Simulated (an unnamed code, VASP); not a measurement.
Al: VASP beside the unnamed code

File INCAR:

```
  PREC = Accurate
  ENCUT = 520
  EDIFF = 1E-7
  ISMEAR = 0
  SIGMA = 0.15
  LREAL = F
  LASPH = T
  NELM = 100
  ALGO = Normal
  ISIF = 2
  LWAVE = F
  LCHARG = F
  GGA = PS
  NBANDS = 10
```

File KPOINTS:

```
regular mesh
0
Gamma
  18 18 10
```

The input POSCAR:

```
Al
1.0
    2.7421439677      0.0000000000      0.0000000000
   -1.3710719838      2.3747663369      0.0000000000
    0.0000000000      0.0000000000      4.8668500000
Al
2
Direct
    0.6666666667      0.3333333333      0.7500000000
    0.3333333333      0.6666666667      0.2500000000
```

Input for the unnamed code:

```yaml
crystal:
  lattice:
    - [2.7421439677, 0.0, 0.0]
    - [-1.3710719838, 2.3747663369, 0.0]
    - [0.0, 0.0, 4.86685]
  atoms:
    - { symbol: Al, position: [0.6666666667, 0.3333333333, 0.75] }
    - { symbol: Al, position: [0.3333333333, 0.6666666667, 0.25] }
basis:
  ecutwfc: 420
kpoints:
  mp_grid: { grid: [18, 18, 10] }
hamiltonian:
  xc: pbesol
scf:
  occupations: { method: gaussian, width: 0.15 }
output:
  forces: true
  stress: true
  eigenvalues: true
```

Change from the starting cell: strain -0.0250 x Voigt [1, 1, 0, 0, 0, 0], atoms carried along.

Alike in both runs: task single point; functional PBEsol; k mesh 18 × 18 × 10; occupations gaussian, width 0.15 eV; no spin polarisation.

```csv
,VASP,unnamed code
version,VASP 6.6.1,unnamed code
potentials or method,"VASP PAW PBE potentials, release 64 (Al)","scalar-relativistic, plane waves, PAW"
plane-wave cutoff (eV),520,420
valence electrons in the cell,6,6
```

```tsv
	VASP	unnamed code	unnamed code less VASP
gap on the k mesh at the Fermi level (eV)	none	none	-
pressure (GPa)	3.2	3.1	-0.08
traceless stress, the component that is largest in VASP (GPa)	-3.91	-3.88	+0.036
```

VASP's potentials were made for PBE, not for PBEsol. A gap of «none» marks a metal or a gap that the smearing closes. The functional is the same, so the differences come from potentials, cutoffs and numerics.

Time and hardware:

|  | VASP | unnamed code |
| --- | --- | --- |
| wall time | not given | 5.6 s |
| run on | 1 core | 1 thread |
| processor | AMD EPYC 7R43 (Zen 3) | Intel Xeon at 2.5 GHz (Skylake/Cascade Lake) |
| launch command | `mpirun -np 1 vasp_std > vasp.out` | `dft run input.yaml --threads 1 --pin off --max-ram 2560MiB --backend cpu --events-out ev --progress --plain --runs-dir out` |

Each time is that of a single run on a host shared with other jobs, which can slow it. A time includes anything else that the run computed. The unnamed code was a development build.
